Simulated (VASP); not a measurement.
# Be3Se2O (Cmmm) in VASP: single point with PBE

Aim: the single point of Be3Se2O with PBE.

All numbers are computed with VASP 6.6.1; they aren't measurements. Logs are shortened: lines on timing, memory, paths and dates and some standing lists are left out, and cuts for length are marked.

**1. The cell of the first run**

It takes space group Cmmm (No. 65, orthorhombic). The conventional cell has a = 4.191 Å, b = 4.208 Å, c = 9.150 Å, α = 90.00°, β = 90.00°, γ = 90.00°. Be (site symmetry 2/m) has 4 Be at 2.10 Å and 4 Se at 2.24 Å within 2.8 Å. Be (site symmetry mmm) has 4 O at 2.10 Å and 2 Se at 2.89 Å and 4 Be at 2.97 Å within 3.0 Å. Within 3.0 Å of Se (site symmetry mm2) lie 5 Be at 2.24 to 2.89 Å and 4 Se at 2.97 Å. Within 2.8 Å of O (site symmetry mmm) lie 4 Be at 2.10 Å.

The cell was generated, and may not be a known phase.

**2. Single point, PBE**

Contents of INCAR:

```
PREC = Accurate
ENCUT = 600
EDIFF = 1E-6
ISMEAR = 0
SIGMA = 0.15
LREAL = False
LASPH = True
NELM = 120
ALGO = Normal
ISIF = 2
LWAVE = False
LCHARG = False
GGA = PE
NBANDS = 21
GGA_COMPAT = False
```

Contents of KPOINTS:

```
regular mesh
0
Gamma
  4 4 2
```

Contents of POSCAR:

```
Be3Se2O
1.0
    2.1041463594     -2.0954757159      0.0000000000
    2.1041463594      2.0954757159      0.0000000000
    0.0000000000      0.0000000000      9.1499439149
Be Se O
3 2 1
Direct
    0.5000000000      0.0000000000      0.0000000000
    0.0000000000      0.5000000000      0.0000000000
    0.0000000000      0.0000000000      0.5000000000
    0.0000000000      0.0000000000      0.8162380067
    0.0000000000      0.0000000000      0.1837619933
    0.5000000000      0.5000000000      0.5000000000
```

Potentials or basis: VASP PAW PBE potentials, release 64 (Be, Se, O).

On the command line:

```sh
$ cat potpaw_PBE.64/Be/POTCAR potpaw_PBE.64/Se/POTCAR potpaw_PBE.64/O/POTCAR > POTCAR
$ mpirun -np 1 vasp_std > vasp.out
```

OUTCAR:

```text
PREC = Accurate
   ENCUT = 600
   EDIFF = 1E-6
   ISMEAR = 0
   LREAL = False
   LASPH = True
   NELM = 120
   ISIF = 2
   GGA = PE

 ion  position               nearest neighbor table
   1  0.500  0.000  0.000-   2 2.10   2 2.10   2 2.10   2 2.10   5 2.24   4 2.24   5 2.24   4 2.24

   2  0.000  0.500  0.000-   1 2.10   1 2.10   1 2.10   1 2.10   4 2.24   5 2.24   5 2.24   4 2.24

   3  0.000  0.000  0.500-   6 2.10   6 2.10   6 2.10   6 2.10
   4  0.000  0.000  0.816-   1 2.24   2 2.24   2 2.24   1 2.24
   5  0.000  0.000  0.184-   1 2.24   2 2.24   2 2.24   1 2.24
   6  0.500  0.500  0.500-   3 2.10   3 2.10   3 2.10   3 2.10

  LATTYP: Found a base centered orthorhombic cell.
 ALAT       =     4.1909514318
 B/A-ratio  =     1.0041377924
 C/A-ratio  =     2.1832617399

  Lattice vectors:

 A1 = (  -2.1041463594,  -2.0954757159,   0.0000000000)
 A2 = (   2.1041463594,  -2.0954757159,   0.0000000000)
 A3 = (   0.0000000000,   0.0000000000,   9.1499439149)

Analysis of symmetry for initial positions (statically):
=====================================================================
 Subroutine PRICEL returns:
 Original cell was already a primitive cell.

 Routine SETGRP: Setting up the symmetry group for a
 base centered orthorhombic supercell.

 Subroutine GETGRP returns: Found  8 space group operations
 (whereof  8 operations were pure point group operations)
 out of a pool of  8 trial point group operations.

The static configuration has the point symmetry D_2h.

Analysis of symmetry for dynamics (positions and initial velocities):
=====================================================================
 Subroutine PRICEL returns:
 Original cell was already a primitive cell.

 Routine SETGRP: Setting up the symmetry group for a
 base centered orthorhombic supercell.

 Subroutine GETGRP returns: Found  8 space group operations
 (whereof  8 operations were pure point group operations)
 out of a pool of  8 trial point group operations.

The dynamic configuration has the point symmetry D_2h.

 Subroutine INISYM returns: Found  8 space group operations
 (whereof  8 operations are pure point group operations),
 and found     1 'primitive' translations

----------------------------------------------------------------------------------------

                                     Primitive cell

  volume of cell :      80.6876

  direct lattice vectors                    reciprocal lattice vectors
     2.104146359 -2.095475716  0.000000000     0.237626056 -0.238609303  0.000000000
     2.104146359  2.095475716  0.000000000     0.237626056  0.238609303  0.000000000
     0.000000000  0.000000000  9.149943915     0.000000000  0.000000000  0.109290287

  length of vectors
     2.969587577  2.969587577  9.149943915     0.336749969  0.336749969  0.109290287

  position of ions in fractional coordinates (direct lattice)
     0.500000000  0.000000000  0.000000000
     0.000000000  0.500000000  0.000000000
     0.000000000  0.000000000  0.500000000
     0.000000000  0.000000000  0.816238007
     0.000000000  0.000000000  0.183761993
     0.500000000  0.500000000  0.500000000

  ion indices of the primitive-cell ions
   primitive index   ion index
                 1           1
                 2           2
                 3           3
                 4           4
                 5           5
                 6           6

----------------------------------------------------------------------------------------

 KPOINTS: regular mesh

Automatic generation of k-mesh.
 Grid dimensions read from file:
 generate k-points for:    4    4    2

 Generating k-lattice:

  Cartesian coordinates                     Fractional coordinates (reciprocal lattice)
     0.059406514 -0.059652326  0.000000000     0.250000000  0.000000000  0.000000000
     0.059406514  0.059652326  0.000000000     0.000000000  0.250000000  0.000000000
     0.000000000  0.000000000  0.054645144     0.000000000  0.000000000  0.500000000

  Length of vectors
     0.084187492  0.084187492  0.054645144

  Shift w.r.t. Gamma in fractional coordinates (k-lattice)
     0.000000000  0.000000000  0.000000000

 Subroutine IBZKPT returns following result:
 ===========================================

 Found     14 irreducible k-points:

 Following reciprocal coordinates:
            Coordinates               Weight
  0.000000  0.000000  0.000000      1.000000
  0.250000  0.000000  0.000000      4.000000
  0.500000  0.000000  0.000000      2.000000
  0.250000  0.250000  0.000000      2.000000
  0.500000  0.250000  0.000000      4.000000
 -0.250000  0.250000  0.000000      2.000000
  0.500000  0.500000  0.000000      1.000000
  0.000000  0.000000  0.500000      1.000000
  0.250000  0.000000  0.500000      4.000000
  0.500000  0.000000  0.500000      2.000000
  0.250000  0.250000  0.500000      2.000000
  0.500000  0.250000  0.500000      4.000000
 -0.250000  0.250000  0.500000      2.000000
  0.500000  0.500000  0.500000      1.000000
   k-points           NKPTS =     14   k-points in BZ     NKDIM =     14   number of bands    NBANDS=     21
   number of dos      NEDOS =    301   number of ions     NIONS =      6
   total plane-waves  NPLWV =  46080
   dimension x,y,z NGX =    24 NGY =   24 NGZ =   80
   dimension x,y,z NGXF=    48 NGYF=   48 NGZF=  160
   ions per type =               3   2   1
   NGX,Y,Z   is equivalent  to a cutoff of  13.44, 13.44, 14.54 a.u.
   NGXF,Y,Z  is equivalent  to a cutoff of  26.87, 26.87, 29.07 a.u.
 SYSTEM =  unknown system
   PREC   = accura    normal or accurate (medium, high low for compatibility)
   ISTART =      0    job   : 0-new  1-cont  2-samecut
   ICHARG =      2    charge: 1-file 2-atom 10-const
   ISPIN  =      1    spin polarized calculation?
   LNONCOLLINEAR =      F non collinear calculations
   LSORBIT =      F    spin-orbit coupling
   LASPH  =      T    aspherical Exc in radial PAW
   ENCUT  =  600.0 eV  44.10 Ry    6.64 a.u.   5.93  5.93 18.27*2*pi/ulx,y,z
   NELM   =    120;   NELMIN=  2; NELMDL= -5     # of ELM steps
   EDIFF  = 0.1E-05   stopping-criterion for ELM
   LREAL  =      F    real-space projection
   EDIFFG = 0.1E-04   stopping-criterion for IOM
   NSW    =      0    number of steps for IOM
   IBRION =     -1    ionic relax: 0-MD 1-quasi-New 2-CG
   NFREE  =      0    steps in history (QN), initial steepest desc. (CG)
   ISIF   =      2    stress and relaxation
   ISYM   =      2    0-nonsym 1-usesym 2-fastsym
   POTIM  = 0.5000    time-step for ionic-motion
   TEBEG  =    0.0;   TEEND  =   0.0 temperature during run
   PSTRESS=    0.0 pullay stress
   NELECT =      24.0000    total number of electrons
   NUPDOWN=      -1.0000    fix difference up-down
   EMIN   =  10.00;   EMAX   =-10.00  energy-range for DOS
   EFERMI =   0.00;   METHOD = LEGACY
   ISMEAR =     0;   SIGMA  =   0.15  broadening in eV -4-tet -1-fermi 0-gaus
   EFERMI_NEDOS =   21; number of points for ismear=-14 and -15
   IALGO  =     38    algorithm
   IMIX   =      4    mixing-type and parameters
     AMIX     =   0.40;   BMIX     =  1.00
     AMIX_MAG =   1.60;   BMIX_MAG =  1.00
  volume/ion in A,a.u.               =      13.45        90.75
  Fermi-wavevector in a.u.,A,eV,Ry     =   1.092806  2.065103 16.248405  1.194224
  Thomas-Fermi vector in A             =   2.229078
   LORBIT       =      0    0 simple, 1 ext, 2 COOP (PROOUT), +10 PAW based schemes
   GGA     = PE    functional components
   LHFCALC =     F    Hartree Fock is set to
   AEXX    =    0.0000 exact exchange contribution
   IVDW    =     0    specifies the selected vdW correction
   LEPSILON=     F    determine dielectric tensor
   LRPA    =     F    only Hartree local field effects (RPA)
 non-spin polarized calculation
 Gauss-broadening in eV      SIGMA  =   0.15
  energy-cutoff  :      600.00
  volume of cell :       80.69
 maximum number of plane-waves:      2744
   NGX = 11   NGY = 11   NGZ = 37

 number of electron      23.9999995 magnetization

 Free energy of the ion-electron system (eV)
  ---------------------------------------------------
  ext. energy  EPLUGINS =         0.00000000
  ---------------------------------------------------
  free energy    TOTEN  =       -24.73052985 eV

  energy without entropy =      -24.71113747  energy(sigma->0) =      -24.72083366

 E-fermi :   5.1847     XC(G=0):  -9.9143

 val. band max:        4.8327846479   @ k =   0.5000   0.0000   0.5000
 cond. band min:       5.2391699762   @ k =   0.0000   0.0000   0.0000
 fundamental gap:      0.4063853282
 Fermi energy:         5.1847000034

 k-point     1 :       0.0000    0.0000    0.0000
  band No.  band energies     occupation
      1     -12.3336      2.00000
      2     -11.4838      2.00000
      3     -10.7108      2.00000
      4      -3.0332      2.00000
      5      -0.6607      2.00000
      6       2.7987      2.00000
[... 13 lines left out ...]
     20      11.2975      0.00000
     21      11.8921      0.00000

 k-point     2 :       0.2500    0.0000    0.0000
  band No.  band energies     occupation
      1     -12.0893      2.00000
      2     -10.8376      2.00000
      3      -9.9922      2.00000
      4      -2.5231      2.00000
      5      -0.8415      2.00000
      6       0.0985      2.00000
[... 13 lines left out ...]
     20      12.3109      0.00000
     21      13.4543      0.00000

 k-point     3 :       0.5000    0.0000    0.0000
  band No.  band energies     occupation
      1     -11.8326      2.00000
      2      -9.8952      2.00000
      3      -8.9576      2.00000
      4      -3.5742      2.00000
      5      -2.1978      2.00000
      6      -1.8285      2.00000
[... 13 lines left out ...]
     20      12.5009      0.00000
     21      12.9045      0.00000
[... 217 lines left out ...]
 k-point    13 :      -0.2500    0.2500    0.5000
  band No.  band energies     occupation
      1     -11.8503      2.00000
      2     -10.2007      2.00000
      3      -9.2563      2.00000
      4      -1.9883      2.00000
      5      -0.6099      2.00000
      6       0.4001      2.00000
[... 13 lines left out ...]
     20      13.2404      0.00000
     21      13.3996      0.00000

 k-point    14 :       0.5000    0.5000    0.5000
  band No.  band energies     occupation
      1     -11.3316      2.00000
      2      -8.4460      2.00000
      3      -7.1675      2.00000
      4      -1.2191      2.00000
      5      -1.1698      2.00000
      6      -0.8066      2.00000
[... 13 lines left out ...]
     20      10.6152      0.00000
     21      11.2767      0.00000

------------------------ aborting loop because EDIFF is reached ----------------------------------------

  FORCE on cell =-STRESS in cart. coord.  units (eV):
  Direction    XX          YY          ZZ          XY          YZ          ZX
  --------------------------------------------------------------------------------------
  -------------------------------------------------------------------------------------
  Total        0.0648765      0.0553435      0.4864281     -0.0000000      0.0000000      0.0000000
  in kB        1.2882219      1.0989310      9.6587788     -0.0000000      0.0000000      0.0000000
  external PRESSURE =       4.0153106 kB  Pullay stress =       0.0000000 kB

 VOLUME and BASIS-vectors are now :
 -----------------------------------------------------------------------------
  energy-cutoff  :      600.00
  volume of cell :       80.69
      direct lattice vectors                 reciprocal lattice vectors
     2.104146359 -2.095475716  0.000000000     0.237626056 -0.238609303  0.000000000
     2.104146359  2.095475716  0.000000000     0.237626056  0.238609303  0.000000000
     0.000000000  0.000000000  9.149943915     0.000000000  0.000000000  0.109290287

 POSITION                                       TOTAL-FORCE (eV/Angst)
 -----------------------------------------------------------------------------------
      1.05207     -1.04774      0.00000        -0.000000      0.000000      0.000000
      1.05207      1.04774      0.00000        -0.000000      0.000000      0.000000
      0.00000      0.00000      4.57497        -0.000000      0.000000      0.000000
      0.00000      0.00000      7.46853         0.000000      0.000000     -0.033551
      0.00000      0.00000      1.68141        -0.000000      0.000000      0.033551
      2.10415      0.00000      4.57497        -0.000000     -0.000000      0.000000
 -----------------------------------------------------------------------------------
    total drift:                                0.000000      0.000000      0.000000

  FREE ENERGIE OF THE ION-ELECTRON SYSTEM (eV)
  ---------------------------------------------------
  free  energy   TOTEN  =       -24.7305298468 eV

  energy  without entropy=      -24.7111374713  energy(sigma->0) =      -24.72083366
```

It took 29 s on 1 thread of Intel Xeon 8481C, shared host; peak memory 0.21 GiB.

What came out:

```
Free energy            : -24.7305 eV
Pressure               : 0.4 GPa
Largest force          : 0.034 eV/Å
Band gap on the k mesh : zero (bands 12 and 13 overlap by 2.35 eV)
```

Forces in eV/Å, atoms in the order of the input:
```
Be   0.000  0.000  0.000
Be   0.000  0.000  0.000
Be   0.000  0.000  0.000
Se   0.000  0.000 -0.034
Se   0.000  0.000  0.034
O    0.000  0.000  0.000
```

Caveat: the k points lie up to 0.53 Å⁻¹ apart, too coarse for converged energies and pressures of a metal.

The gap in the log of VASP goes by the Fermi energy; the results here count the filled bands.